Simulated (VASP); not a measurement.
# As (Pm-3m) in VASP: a series of runs, part 2 of 2

VASP 6.6.1.

## (3) Electric field gradients, PBEsol

This run uses another cell than the first one, of 20.33 Å³/atom, 0.943 times its volume.

Input file INCAR:

```
SYSTEM = As
PREC     = Accurate       ! precision mode
ENCUT    = 520            ! plane-wave cutoff, eV
EDIFF    = 1E-8           ! SCF threshold, eV
ISMEAR   = -1             ! smearing method
SIGMA    = 0.03           ! smearing width, eV
LREAL    = .False.        ! projectors in reciprocal space
LASPH    = .True.         ! aspherical terms in the spheres
NELM     = 60             ! most SCF steps
ALGO     = Normal         ! electronic algorithm
ISIF     = 2              ! what is computed and relaxed
LWAVE    = .False.        ! write WAVECAR
LCHARG   = .False.        ! write CHGCAR
GGA      = PS             ! functional
LEFG     = .True.       
NBANDS   = 8              ! bands
```

Input file KPOINTS:

```
regular mesh
0
Gamma
  13 13 13
  0 0 0
```

Input file POSCAR:

```
As
1.0
    2.7293015630      0.0000000000      0.0000000000
    0.0000000000      2.7293015630      0.0000000000
    0.0000000000      0.0000000000      2.7293015630
As
1
Direct
    0.0000000000      0.0000000000      0.0000000000
```

Potentials or basis: VASP PAW PBE potentials, release 64 (As).

Run with:

```console
$ cat potpaw_PBE.64/As/POTCAR > POTCAR
$ mpirun -np 1 vasp_std > vasp.out
```

OUTCAR:

```text
SYSTEM = As
   PREC = Accurate
   ENCUT = 520
   EDIFF = 1E-8
   ISMEAR = -1
   LREAL = .False.
   LASPH = .True.
   NELM = 60
   ISIF = 2
   GGA = PS

 ion  position               nearest neighbor table
   1  0.000  0.000  0.000-

  LATTYP: Found a simple cubic cell.
 ALAT       =     2.7293015630

  Lattice vectors:

 A1 = (   2.7293015630,   0.0000000000,   0.0000000000)
 A2 = (   0.0000000000,   2.7293015630,   0.0000000000)
 A3 = (   0.0000000000,   0.0000000000,   2.7293015630)

Analysis of symmetry for initial positions (statically):
=====================================================================
 Subroutine PRICEL returns:
 Original cell was already a primitive cell.

 Routine SETGRP: Setting up the symmetry group for a
 simple cubic supercell.

 Subroutine GETGRP returns: Found 48 space group operations
 (whereof 48 operations were pure point group operations)
 out of a pool of 48 trial point group operations.

[... 441 lines left out ...]

 VOLUME and BASIS-vectors are now :
 -----------------------------------------------------------------------------
  energy-cutoff  :      520.00
  volume of cell :       20.33
      direct lattice vectors                 reciprocal lattice vectors
     2.729301563  0.000000000  0.000000000     0.366394104  0.000000000  0.000000000
     0.000000000  2.729301563  0.000000000     0.000000000  0.366394104  0.000000000
     0.000000000  0.000000000  2.729301563     0.000000000  0.000000000  0.366394104

 POSITION                                       TOTAL-FORCE (eV/Angst)
 -----------------------------------------------------------------------------------
      0.00000      0.00000      0.00000         0.000000      0.000000      0.000000
 -----------------------------------------------------------------------------------
    total drift:                               -0.000000     -0.000000      0.000000

  FREE ENERGIE OF THE ION-ELECTRON SYSTEM (eV)
  ---------------------------------------------------
  free  energy   TOTEN  =        -5.0411455529 eV

  energy  without entropy=       -5.0403231092  energy(sigma->0) =       -5.04073433

 Electric field gradients (V/A^2)
---------------------------------------------------------------------
 ion       V_xx      V_yy      V_zz      V_xy      V_xz      V_yz
---------------------------------------------------------------------
   1      -0.000    -0.000    -0.000     0.000     0.000    -0.000
---------------------------------------------------------------------

 Electric field gradients after diagonalization (V/A^2)
 (convention: |V_zz| > |V_xx| > |V_yy|)
----------------------------------------------------------------------
 ion       V_xx      V_yy      V_zz     asymmetry (V_yy - V_xx)/ V_zz
----------------------------------------------------------------------
   1      -0.000    -0.000    -0.000      -0.085
----------------------------------------------------------------------

           NMR quadrupolar parameters

 Cq : quadrupolar parameter    Cq=e*Q*V_zz/h
 eta: asymmetry parameters     (V_yy - V_xx)/ V_zz
 Q  : nuclear electric quadrupole moment in mb (millibarn)
----------------------------------------------------------------------
 ion       Cq(MHz)       eta       Q (mb)
----------------------------------------------------------------------
   1      -0.000      -0.085       1.000
----------------------------------------------------------------------
```

stdout:

```text
POSCAR found type information on POSCAR As
 POSCAR found :  1 types and       1 ions
 scaLAPACK will be used
 -----------------------------------------------------------------------------
|                                                                             |
|                                                                             |
|     You enforced a specific xc type in the INCAR file but a different       |
|     I HOPE YOU KNOW WHAT YOU ARE DOING!                                     |
|                                                                             |
 -----------------------------------------------------------------------------

 LDA part: xc-table for (Slater+PW92), standard interpolation
 POSCAR, INCAR and KPOINTS ok, starting setup
 FFT: planning ... GRIDC
 FFT: planning ... GRID_SOFT
 FFT: planning ... GRID
 WAVECAR not read
 entering main loop
ion   1
```

Run time: 6.1 s. Hardware: 1 thread of Intel Xeon Platinum 8488C (Sapphire Rapids), shared host; peak memory 0.13 GiB.

Results:

```
Free energy : -5.0411 eV
Pressure    : -3.3 GPa
```

Levels at points of the mesh, in eV from the Fermi level:
| k point | band 1 | band 2 | band 3 | band 4 | band 5 |
| --- | --- | --- | --- | --- | --- |
| (0.00, 0.00, 0.00) | -14.83 | 3.95 | 3.95 | 3.95 | 8.39 |

Caveat: without QUAD_EFG the Cq values of the log hold for a quadrupole moment of 1 mb, not for the nuclei; the PAW data sets were made with another functional, which shifts forces and pressure a little.

## (4) Electric field gradients, r2SCAN (functional r2scan, volume scaled by 1.04)

Input file POSCAR:

```
As
1.0
    2.7652175444      0.0000000000      0.0000000000
    0.0000000000      2.7652175444      0.0000000000
    0.0000000000      0.0000000000      2.7652175444
As
1
Direct
    0.0000000000      0.0000000000      0.0000000000
```

Input file INCAR.step1:

```
SYSTEM = As
PREC = Accurate
ENCUT = 520
ISMEAR = -1
SIGMA = 0.03
LREAL = .False.
LASPH = .True.
NELM = 80
NBANDS = 8
GGA = PE
ALGO = Normal
EDIFF = 1E-4
LWAVE = .True.
LCHARG = .False.
```

Input file INCAR.step2:

```
SYSTEM = As
PREC = Accurate
ENCUT = 520
EDIFF = 1E-8
ISMEAR = -1
SIGMA = 0.03
LREAL = .False.
LASPH = .True.
NELM = 80
ALGO = Normal
ISIF = 2
LWAVE = .False.
LCHARG = .False.
METAGGA = R2SCAN
LMIXTAU = .True.
LEFG = .True.
NBANDS = 8
ISTART = 1
```

KPOINTS is that of step 3.

Potentials or basis: VASP PAW PBE potentials, release 64 (As).

Run with:

```console
$ cat potpaw_PBE.64/As/POTCAR > POTCAR
$ cp INCAR.step1 INCAR
$ mpirun -np 1 vasp_std > vasp.out
$ cp INCAR.step2 INCAR
$ mpirun -np 1 vasp_std > vasp.out
```

OUTCAR:

```text
SYSTEM = As
   PREC = Accurate
   ENCUT = 520
   EDIFF = 1E-8
   ISMEAR = -1
   LREAL = .False.
   LASPH = .True.
   NELM = 80
   ISIF = 2
   METAGGA = R2SCAN
   ISTART = 1

 ion  position               nearest neighbor table
   1  0.000  0.000  0.000-

  LATTYP: Found a simple cubic cell.
 ALAT       =     2.7652175444

  Lattice vectors:

 A1 = (   2.7652175444,   0.0000000000,   0.0000000000)
 A2 = (   0.0000000000,   2.7652175444,   0.0000000000)
 A3 = (   0.0000000000,   0.0000000000,   2.7652175444)

[... 468 lines left out ...]
    total drift:                                0.000000      0.000000      0.000000

  FREE ENERGIE OF THE ION-ELECTRON SYSTEM (eV)
  ---------------------------------------------------
  free  energy   TOTEN  =       -14.5454646648 eV

  energy  without entropy=      -14.5443832348  energy(sigma->0) =      -14.54492395

 Electric field gradients (V/A^2)
---------------------------------------------------------------------
 ion       V_xx      V_yy      V_zz      V_xy      V_xz      V_yz
---------------------------------------------------------------------
   1      -0.000     0.000    -0.000    -0.000     0.000     0.000
---------------------------------------------------------------------

 Electric field gradients after diagonalization (V/A^2)
 (convention: |V_zz| > |V_xx| > |V_yy|)
----------------------------------------------------------------------
 ion       V_xx      V_yy      V_zz     asymmetry (V_yy - V_xx)/ V_zz
----------------------------------------------------------------------
   1       0.000    -0.000    -0.000       0.353
----------------------------------------------------------------------

           NMR quadrupolar parameters

 Cq : quadrupolar parameter    Cq=e*Q*V_zz/h
 eta: asymmetry parameters     (V_yy - V_xx)/ V_zz
 Q  : nuclear electric quadrupole moment in mb (millibarn)
----------------------------------------------------------------------
 ion       Cq(MHz)       eta       Q (mb)
----------------------------------------------------------------------
   1      -0.000       0.353       1.000
----------------------------------------------------------------------
```

OUTCAR.step1:

```text
SYSTEM = As
   PREC = Accurate
   ENCUT = 520
   ISMEAR = -1
   LREAL = .False.
   LASPH = .True.
[... 481 lines left out ...]
 -----------------------------------------------------------------------------------
      0.00000      0.00000      0.00000         0.000000      0.000000      0.000000
 -----------------------------------------------------------------------------------
    total drift:                               -0.000000      0.000000      0.000000

  FREE ENERGIE OF THE ION-ELECTRON SYSTEM (eV)
  ---------------------------------------------------
  free  energy   TOTEN  =        -4.5673275445 eV

  energy  without entropy=       -4.5662699353  energy(sigma->0) =       -4.56679874
```

Wall time 34 s (1 thread of Intel Xeon Platinum 8488C (Sapphire Rapids), shared host); peak memory 0.15 GiB.

Results:

| Property | Result |
| --- | --- |
| Free energy | -14.5455 eV |
| Pressure | -5.0 GPa |

Levels at points of the mesh, in eV from the Fermi level:
```
           k point  band 1  band 2  band 3  band 4  band 5  band 6
(0.00, 0.00, 0.00)  -15.18    3.97    3.97    3.97    8.75    8.75
```

Caveat: the cell differs from its parent crystal (functional r2scan, volume scaled by 1.04); without QUAD_EFG the Cq values of the log hold for a quadrupole moment of 1 mb, not for the nuclei; the PAW data sets were made with another functional, which shifts forces and pressure a little.

## (5) Overview

| level | cell | gap on the mesh (eV) | pressure (GPa) |
| --- | --- | --- | --- |
| PBE | a = 2.783 Å, 1 atom | none | -4.0 |
| PBEsol | a = 2.729 Å, 1 atom | none | -3.3 |
| r2SCAN | a = 2.765 Å, 1 atom | none | -5.0 |

Alike in all rows: task electric field gradients; potentials or basis VASP PAW PBE potentials, release 64 (As); no spin polarisation; k mesh 13 × 13 × 13; cutoff (eV) 520; smearing fermi-dirac 0.03 eV.

Caveats: the PAW data sets were made with another functional, which shifts forces and pressure a little (some runs).

Total energies depend on the potentials used, so only differences within one code and one set of settings carry meaning.
